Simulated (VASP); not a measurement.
Here is a VASP 6.6.1 calculation.

The input INCAR:

```
ALGO     = Normal         # electronic algorithm
EDIFF    = 1E-6           # SCF threshold, eV
ENCUT    = 600            # plane-wave cutoff, eV
GGA      = PE             # functional
GGA_COMPAT= False        
ISIF     = 2              # what is computed and relaxed
ISMEAR   = -1             # smearing method
LASPH    = True           # aspherical terms in the spheres
LCHARG   = True           # write CHGCAR
LELF     = True           # ELF
LREAL    = False          # projectors in reciprocal space
LVHAR    = True         
LWAVE    = False          # write WAVECAR
NBANDS   = 16             # bands
NELM     = 120            # most SCF steps
PREC     = Accurate       # precision mode
SIGMA    = 0.01           # smearing width, eV
```

The input KPOINTS:

```
k-points
0
Gamma
  7 7 4
```

File POSCAR:

```
MgSe
1.0
    4.1352906406      0.0000000000      0.0000000000
   -2.0676453203      3.5812667468      0.0000000000
    0.0000000000      0.0000000000      6.6775620933
Mg Se
2 2
Direct
    0.6666666667      0.3333333333      0.4983122400
    0.3333333333      0.6666666667      0.9983122400
    0.6666666667      0.3333333333      0.8766877600
    0.3333333333      0.6666666667      0.3766877600
```

Potentials or basis: VASP PAW PBE potentials, release 64 (Mg, Se).

Run with:

```console
$ cat potpaw_PBE.64/Mg/POTCAR potpaw_PBE.64/Se/POTCAR > POTCAR
$ mpirun -np 1 vasp_std > vasp.out
```

Task: Estimate the largest force.

Result: 0.018 eV/Å.

Task: What does it give for the band gap on the k mesh?

Result: 2.94 eV.

Stress tensor (GPa, compression positive):
```
4.60 0.00 0.00
0.00 4.60 0.00
0.00 0.00 4.51
```

Caveat: the cell stands under pressure.

The PBE single point behind this (4 atoms in its input) took 24 s (wall time) on one MPI rank of Intel Xeon 6975P-C (Granite Rapids). The host was shared with other jobs.
